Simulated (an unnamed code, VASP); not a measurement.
# TiSi16O32: VASP beside the unnamed code

```
Si O Ti
1.0
    -5.08139    5.08139    7.09441
     5.08139   -5.08139    7.09441
     5.08139    5.08139   -7.09441
Si O Ti
16 32 1
Direct
  0.11532 0.14302 0.76080
  0.16180 0.64713 0.28037
  0.60758 0.08472 0.17221
  0.58060 0.53798 0.67405
  0.49512 0.27643 0.97919
  0.53057 0.76705 0.53933
  0.98757 0.24435 0.49055
  0.94877 0.72691 0.99041
  0.01574 0.27671 0.04284
  0.03109 0.77440 0.52835
  0.53982 0.23568 0.48250
  0.46362 0.73415 0.01095
  0.13180 0.10828 0.25440
  0.08956 0.62835 0.75666
  0.64601 0.14753 0.75821
  0.65703 0.66183 0.29601
  0.04852 0.23223 0.88659
  0.13595 0.75935 0.44372
  0.52877 0.11447 0.28549
  0.45577 0.55669 0.86780
  0.04673 0.43254 0.65631
  0.03027 0.92442 0.15439
  0.59407 0.46435 0.15299
  0.59875 0.96279 0.69644
  0.30296 0.25063 0.87633
  0.34934 0.72042 0.36123
  0.80661 0.17165 0.30683
  0.75663 0.65841 0.88946
  0.33080 0.16201 0.38228
  0.27687 0.72906 0.93463
  0.82506 0.25233 0.95411
  0.84339 0.72647 0.36761
  0.06536 0.15598 0.10828
  0.04971 0.65622 0.59714
  0.63567 0.15093 0.59432
  0.55393 0.75302 0.20801
  0.12234 0.46200 0.22388
  0.10061 0.96107 0.70834
  0.62631 0.40986 0.52784
  0.55898 0.88738 0.03700
  0.12232 0.23457 0.43572
  0.98061 0.69200 0.83454
  0.52202 0.23485 0.81136
  0.65038 0.71552 0.47233
  0.54216 0.15481 0.04228
  0.52320 0.67202 0.62599
  0.00902 0.13444 0.57008
  0.04330 0.64204 0.09459
  0.39157 0.35800 0.65670
```

Alike in both runs: task single point; functional HSE06; k mesh 1 × 1 × 1; occupations fermi-dirac, width 0.01 eV; no spin polarisation.

|  | VASP | unnamed code |
| --- | --- | --- |
| version | VASP 6.6.1 | unnamed code |
| potentials or method | VASP PAW PBE potentials, release 64 (Si, O, Ti_sv) | plane-wave PAW DFT |
| plane-wave cutoff (eV) | 520 | 420 |
| valence electrons in the cell | 268 | 268 |

|  | VASP | unnamed code | unnamed code less VASP |
| --- | --- | --- | --- |
| gap on the k mesh at the Fermi level (eV) | 2.43 | 2.43 | -0.005 |
| rms of the force components (eV/Å) | 0.191 | 0.188 | -0.0032 |

Atom by atom the forces differ by 0.018 eV/Å (rms over components).

How long it took:

|  | VASP | unnamed code |
| --- | --- | --- |
| wall time | not given | 60 s |
| run on | 1 core | 8 threads |
| processor | Intel Xeon 8259CL | AMD EPYC 7R43 (Zen 3) |
| launch command | `mpirun -np 1 vasp_gam > vasp.out` | `dft run input.yaml --threads 8 --pin off --max-ram 18841MiB --backend cpu --events-out ev --progress --plain --runs-dir out` |

Each run was timed once on a host shared with other jobs, which can slow it. A time includes anything else that the run computed. The unnamed code was a development build. These times show the scale of the cost.
